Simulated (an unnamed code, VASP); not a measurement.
## One calculation of ZrH3, two programs

The input INCAR:

```
PREC = Accurate
ENCUT = 500
EDIFF = 1E-6
ISMEAR = -1
SIGMA = 0.1
LREAL = False
LASPH = True
NELM = 120
ALGO = Normal
ISIF = 2
LWAVE = False
LCHARG = True
GGA = PS
LELF = True
LVHAR = True
NBANDS = 16
GGA_COMPAT = False
```

KPOINTS

```
Automatic mesh
0
Gamma
  4 4 4
```

POSCAR

```
ZrH3
1.0
    3.1260380000      0.0000000000      0.0000000000
    0.0000000000      3.1260380000      0.0000000000
    0.0000000000      0.0000000000      3.1260380000
Zr H
1 3
Direct
    0.0000415233      0.0003144127     -0.0001812465
   -0.0021577467      0.4675360723      0.4987627155
    0.4953641613     -0.0145168872      0.5087098249
    0.5030357304      0.5185264876      0.0089302530
```

Input for the unnamed code:

```yaml
crystal:
  lattice:
    - [3.126038, 0.0, 0.0]
    - [0.0, 3.126038, 0.0]
    - [0.0, 0.0, 3.126038]
  atoms:
    - { symbol: Zr, position: [4.152330854562106e-05, 0.0003144127238897721, -0.00018124652361249324] }
    - { symbol: H, position: [-0.002157746692048362, 0.46753607231115163, 0.4987627154608477] }
    - { symbol: H, position: [0.4953641613035385, -0.014516887171806625, 0.5087098249198556] }
    - { symbol: H, position: [0.503035730403204, 0.5185264876295915, 0.008930252964796371] }
basis:
  ecutwfc: 530.0
kpoints:
  mp_grid:
    grid: [4, 4, 4]
hamiltonian:
  xc: pbesol
  pseudopotentials:
    kind: paw
scf:
  max_iter: 60
  convergence:
    dr2_threshold: 1.0e-05
  mixing:
    algorithm: msr1
    beta: 0.1
  occupations:
    method: fermi_dirac
output:
  forces: true
```

Alike in both runs: task single point; functional PBEsol; k mesh 4 × 4 × 4; no spin polarisation.

|  | VASP | unnamed code |
| --- | --- | --- |
| version | VASP 6.6.1 | unnamed code |
| potentials or method | VASP PAW PBE potentials, release 64 (Zr_sv, H), cutoff 500 eV | plane waves, PAW |
| occupations | fermi-dirac, width 0.1 eV | fermi-dirac |
| valence electrons in the cell | 15 | 15 |

The unnamed code gave:

- rms of the force components (eV/Å): 0.085

Estimate VASP's values.

rms of the force components (eV/Å): 0.086.

VASP's potentials were made for PBE, not for PBEsol. Atom by atom the forces differ by 0.001 eV/Å (rms over components). The unnamed code's warnings: force scf threshold loose.

The k mesh is coarse, so the values compare programs but aren't converged.
